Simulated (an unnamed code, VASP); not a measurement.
Two plane-wave programs on KScTe2

```xyz
8
Lattice="4.2220 0.0000 0.0000 0.0000 6.3517 0.0000 0.0000 0.0000 9.7784" Properties=species:S:1:pos:R:3 pbc="T T T"
K     0.0000    0.0000    8.7364
K     2.1110    3.1758    1.0420
Te    0.0000    3.1758    7.9606
Te    2.1110    0.0000    1.8178
Te    0.0000    3.1758    3.9514
Te    2.1110    0.0000    5.8270
Sc    0.0000    0.0000    3.7740
Sc    2.1110    3.1758    6.0044
```

Alike in both runs: task single point; functional PBE; k mesh 6 × 4 × 4; no spin polarisation.

|  | VASP | unnamed code |
| --- | --- | --- |
| version | VASP 6.6.1 | unnamed code |
| potentials or method | VASP PAW PBE potentials, release 64 (K_sv, Te, Sc_sv) | plane waves, PAW |
| plane-wave cutoff (eV) | 520 | 420 |
| occupations | gaussian, width 0.01 eV | fixed |
| valence electrons in the cell | 64 | 104 |

```csv
,VASP,unnamed code,unnamed code less VASP
gap on the k mesh at the Fermi level (eV),0.78,0.79,+0.011
pressure (GPa),0.4,0.4,-0.08
rms of the force components (eV/Å),0.009,0.008,-0.0010
```

VASP's potentials hold 64 valence electrons a cell and the unnamed code's 104, so a difference there can come from the potentials and not from the codes.

Neither program's run includes spin-orbit coupling.

Cost of the runs:

|  | VASP | unnamed code |
| --- | --- | --- |
| wall time | not given | 20 s |
| run on | 1 core | 2 threads |
| processor | Intel Xeon 8259CL | Arm Neoverse V2 |
| launch command | `mpirun -np 1 vasp_std > vasp.out` | `dft run input.yaml --threads 2 --pin off --max-ram 3686MiB --backend cpu --events-out ev --progress --plain --runs-dir out` |

Each time is that of a single run on a shared host, so it is rough. A time includes anything else that the run computed. The unnamed code was a development build.
